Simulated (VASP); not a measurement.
Runs of VASP 6.6.1 on Ge. The structure is that of space group Cmmm (No. 65), or close to it. The cells are those of the table. 

| cell | gap on the mesh (eV) | pressure (GPa) |
| --- | --- | --- |
| a = 2.974, b = 2.974, c = 2.643 Å, angles 90.0, 90.0, 124.6°, 1 atom | none | -2.9 |
| a = 3.007, b = 3.007, c = 2.643 Å, angles 90.0, 90.0, 125.3°, 1 atom | none | -3.6 |
| a = 2.940, b = 2.940, c = 2.643 Å, angles 90.0, 90.0, 123.9°, 1 atom | none | -2.1 |
| a = 2.991, b = 2.991, c = 2.643 Å, angles 90.0, 90.0, 124.9°, 1 atom | none | (a) |

Alike in all rows: task single point; level PBEsol; potentials or basis VASP PAW PBE potentials, release 64 (Ge_d); no spin polarisation; k mesh 24 × 24 × 22; cutoff (eV) 520; smearing gaussian 0.15 eV.

Fill in the values left out.

(a) -3.3.

Caveats: the PAW data sets were made with another functional, which shifts forces and pressure a little; the stress differs along the axes, from -7 to -1 GPa (at least some runs); the stress differs along the axes, from -6 to -1 GPa (at least some runs).

A k mesh can miss the band edges, and the runs leave out spin-orbit coupling on Ge.

A gap of «none» marks levels without a gap at the run's occupations.

Time and hardware: 4 timed runs behind this (PBEsol single point) took 2.9 to 3.2 min of wall time each, on one MPI rank of Intel Xeon Platinum 8259CL (Skylake/Cascade Lake) or Intel Xeon Platinum 8488C (Sapphire Rapids). Launch command: `mpirun -np 1 vasp_std > vasp.out`. The hosts were shared with other jobs, which can slow a run.
